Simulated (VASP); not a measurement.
The system is PdS2.

```
Pd S
1.0
     0.00000    2.95401    2.95401
     2.95401    0.00000    2.95401
     2.95401    2.95401    0.00000
Pd S
1 2
Direct
  0.00000 0.00000 0.00000
  0.25000 0.25000 0.25000
  0.75000 0.75000 0.75000
```

Base run:

```yaml
Program: VASP 6.6.1
Functional: LDA
Potentials_or_basis: VASP PAW LDA potentials, release 64 (Pd, S)
Cutoff: 500 eV
k_mesh: 6 × 6 × 6
Occupations: gaussian, width 0.05 eV
Spin: collinear spin
Starting_moments: "[1.32, 1.3, 1.3] μB"
Fixed_moment: 4.4 μB
Hubbard_terms: Pd d U = 3.0 eV, J = 0.9 eV
```

Its results: pressure 7.1 GPa; site moments Pd +1.34; S +0.98 μB.

Task: The run is repeated on the same cell with these changes: fixed moment from 4.4 μB to 2 μB; moments at the start from [1.32, 1.3, 1.3] to [2.0, 0.0, 0.0]. What comes out?

Result: Pressure -3.7 GPa; site moments Pd +0.74; S +0.42 μB.

Caveats: the total moment is fixed, so each spin has its own Fermi level and the state may be an excited one; the cell stands under pressure (at least some runs); the cell stands under tension (at least some runs).

Time and hardware: of two timed runs behind this (LDA+U single point; inputs of 3 atoms), the shorter took 17 s of wall time and the longer 18 s, on one MPI rank of Intel Xeon 8481C. Launch command: `mpirun -np 1 vasp_std > vasp.out`. The hosts were shared with other jobs, which can slow a run.
